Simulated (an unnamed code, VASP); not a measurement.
One calculation of Ta16Cu, two programs

Contents of INCAR:

```
SYSTEM = Ta16Cu
PREC = Accurate ; ENCUT = 520
EDIFF = 1E-6 ; ISMEAR = 0
SIGMA = 0.1 ; LREAL = Auto
LASPH = .TRUE. ; NELM = 60
ALGO = Normal ; ISIF = 2
LWAVE = .FALSE. ; LCHARG = .TRUE.
LDIPOL = .TRUE. ; IDIPOL = 3
DIPOL = 0.5 0.5 0.306 ; GGA = PE
IVDW = 12 ; LELF = .TRUE.
LVHAR = .TRUE. ; LVACPOTAV = .TRUE.
NBANDS = 108
```

Contents of KPOINTS:

```
regular mesh
0
G
  4 4 1
  0 0 0
```

The input POSCAR:

```
Ta16Cu
1.0
    6.5699959905      0.0000000000      0.0000000000
    0.0000000000      6.5699959905      0.0000000000
    0.0000000000      0.0000000000     21.9099229040
Ta Cu
16 1
Direct
    0.2500000000      0.2500000000      0.1825656812
    0.2500000000      0.7500000000      0.1825656812
    0.7500000000      0.2500000000      0.1825656812
    0.7500000000      0.7500000000      0.1825656812
    0.0000000000      0.0000000000      0.2575316683
    0.0000000000      0.5000000000      0.2575316683
    0.5000000000      0.0000000000      0.2575316683
    0.5000000000      0.5000000000      0.2575316683
    0.2500000000      0.2500000000      0.3326484497
    0.2500000000      0.7500000000      0.3326484497
    0.7500000000      0.2500000000      0.3326484497
    0.7500000000      0.7500000000      0.3326484497
    0.0000000000      0.0000000000      0.4020973941
    0.0000000000      0.5000000000      0.4020973941
    0.5000000000      0.0000000000      0.4020973941
    0.5000000000      0.5000000000      0.4020973941
    0.0000000000      0.0000000000      0.5025085187
```

Input for the unnamed code:

```yaml
crystal:
  lattice:
    - [6.5699959905, 0.0, 0.0]
    - [0.0, 6.5699959905, 0.0]
    - [0.0, 0.0, 21.909922904]
  atoms:
    - { symbol: Ta, position: [0.25, 0.25, 0.1825656812] }
    - { symbol: Ta, position: [0.25, 0.75, 0.1825656812] }
    - { symbol: Ta, position: [0.75, 0.25, 0.1825656812] }
    - { symbol: Ta, position: [0.75, 0.75, 0.1825656812] }
    - { symbol: Ta, position: [0.0, 0.0, 0.2575316683] }
    - { symbol: Ta, position: [0.0, 0.5, 0.2575316683] }
    - { symbol: Ta, position: [0.5, 0.0, 0.2575316683] }
    - { symbol: Ta, position: [0.5, 0.5, 0.2575316683] }
    - { symbol: Ta, position: [0.25, 0.25, 0.3326484497] }
    - { symbol: Ta, position: [0.25, 0.75, 0.3326484497] }
    - { symbol: Ta, position: [0.75, 0.25, 0.3326484497] }
    - { symbol: Ta, position: [0.75, 0.75, 0.3326484497] }
    - { symbol: Ta, position: [0.0, 0.0, 0.4020973941] }
    - { symbol: Ta, position: [0.0, 0.5, 0.4020973941] }
    - { symbol: Ta, position: [0.5, 0.0, 0.4020973941] }
    - { symbol: Ta, position: [0.5, 0.5, 0.4020973941] }
    - { symbol: Cu, position: [0.0, 0.0, 0.5025085187] }
basis:
  ecutwfc: 420
kpoints:
  mp_grid: { grid: [4, 4, 1] }
hamiltonian:
  xc: pbe
  pseudopotentials: { kind: paw, paw: { folder: soft_1 } }
  dispersion: d3bj
scf:
  occupations: { method: gaussian, width: 0.1 }
output:
  forces: true
  eigenvalues: true
efield:
  axis: 3
  dipole_correction: true
  ramp_width: 0.04
```

Alike in both runs: task single point; functional PBE; dispersion D3(BJ); k mesh 4 × 4 × 1; occupations gaussian, width 0.1 eV; no spin polarisation.

```csv
,VASP,unnamed code
version,VASP 6.6.1,unnamed code
potentials or method,"VASP PAW PBE potentials, release 64 (Ta_pv, Cu)","scalar-relativistic, plane waves, PAW"
plane-wave cutoff (eV),520,420
valence electrons in the cell,187,227
```

The unnamed code gave:

```
gap on the k mesh at the Fermi level (eV)  : none
rms of the force components (eV/Å)         : 0.576
work function, face that differs most (eV) : 3.92
```

Problem. Estimate VASP's values.

Solution. gap on the k mesh at the Fermi level (eV): none; rms of the force components (eV/Å): 0.597; work function, face that differs most (eV): 3.92.

Atom by atom the forces differ by 0.022 eV/Å (rms over components). A gap of «none» marks a metal or a gap that the smearing closes. VASP's potentials hold 187 valence electrons a cell and the unnamed code's 227, so a difference there can come from the potentials and not from the codes.

Neither program's run includes spin-orbit coupling.

How long it took:

|  | unnamed code | VASP |
| --- | --- | --- |
| wall time | 35 s | not given |
| run on | 4 threads | 1 core |
| processor | Arm Neoverse V1 | Intel Xeon 6975P-C (Granite Rapids) |
| launch command | `dft run input.yaml --threads 4 --pin off --max-ram 12288MiB --backend cpu --events-out ev --progress --plain --runs-dir out` | `mpirun -np 1 vasp_std > vasp.out` |

Each time is that of a single run on a shared host, so it is rough. A time includes anything else that the run computed. The unnamed code was a development build.
